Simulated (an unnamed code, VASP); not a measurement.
# Ba in VASP and in the unnamed code

INCAR

```
SYSTEM = Ba
PREC     = Accurate       ! precision mode
ENCUT    = 520            ! plane-wave cutoff, eV
EDIFF    = 1E-6           ! SCF threshold, eV
ISMEAR   = -1             ! smearing method
SIGMA    = 0.1            ! smearing width, eV
LREAL    = .False.        ! projectors in reciprocal space
LASPH    = .True.         ! aspherical terms in the spheres
NELM     = 80             ! most SCF steps
ALGO     = Normal         ! electronic algorithm
ISIF     = 2              ! what is computed and relaxed
LWAVE    = .False.        ! write WAVECAR
LCHARG   = .False.        ! write CHGCAR
GGA      = PS             ! functional
NBANDS   = 22             ! bands
```

KPOINTS

```
regular mesh
0
Gamma
  7 7 10
  0 0 0
```

POSCAR

```
Ba
1.0
    7.1703213343      0.0000000000      0.0000000000
   -3.5851606671      6.2096804288      0.0000000000
    0.0000000000      0.0000000000      4.2678380691
Ba
3
Direct
    0.0000000000      0.0000000000      1.0000000000
    0.3333333333      0.6666666667      0.5000000000
    0.6666666667      0.3333333333      0.5000000000
```

Input for the unnamed code:

```yaml
crystal:
  lattice:
    - [7.1703213343, 0.0, 0.0]
    - [-3.5851606671, 6.2096804288, 0.0]
    - [0.0, 0.0, 4.2678380691]
  atoms:
    - { symbol: Ba, position: [0.0, 0.0, 1.0] }
    - { symbol: Ba, position: [0.3333333333, 0.6666666667, 0.5] }
    - { symbol: Ba, position: [0.6666666667, 0.3333333333, 0.5] }
hamiltonian:
  xc: pbesol
  pseudopotentials:
    kind: paw
    paw:
      Ba: "pseudopotentials/Ba.paw"
basis:
  ecutwfc: 420
  fft_grid_basis: typed
kpoints:
  mp_grid: { grid: [7, 7, 10], shift: [0, 0, 0] }
magnetization:
  spin_polarized: false
scf:
  occupations: { method: fermi_dirac, width: 0.1 }
output:
  stress: true
```

Alike in both runs: task single point; functional PBEsol; k mesh 7 × 7 × 10; occupations fermi-dirac, width 0.1 eV; no spin polarisation.

|  | VASP | unnamed code |
| --- | --- | --- |
| version | VASP 6.6.1 | unnamed code |
| potentials or method | VASP PAW PBE potentials, release 64 (Ba_sv) | plane waves (420 eV) with PAW, scalar-relativistic |
| plane-wave cutoff (eV) | 520 | 420 |
| valence electrons in the cell | 30 | 30 |

|  | VASP | unnamed code | unnamed code less VASP |
| --- | --- | --- | --- |
| pressure (GPa) | -0.6 | -0.6 | -0.05 |

VASP's potentials were made for PBE, not for PBEsol, and the unnamed code warns of the same on its side. The functional is the same, so the differences come from potentials, cutoffs and numerics.

Neither program's run includes spin-orbit coupling.
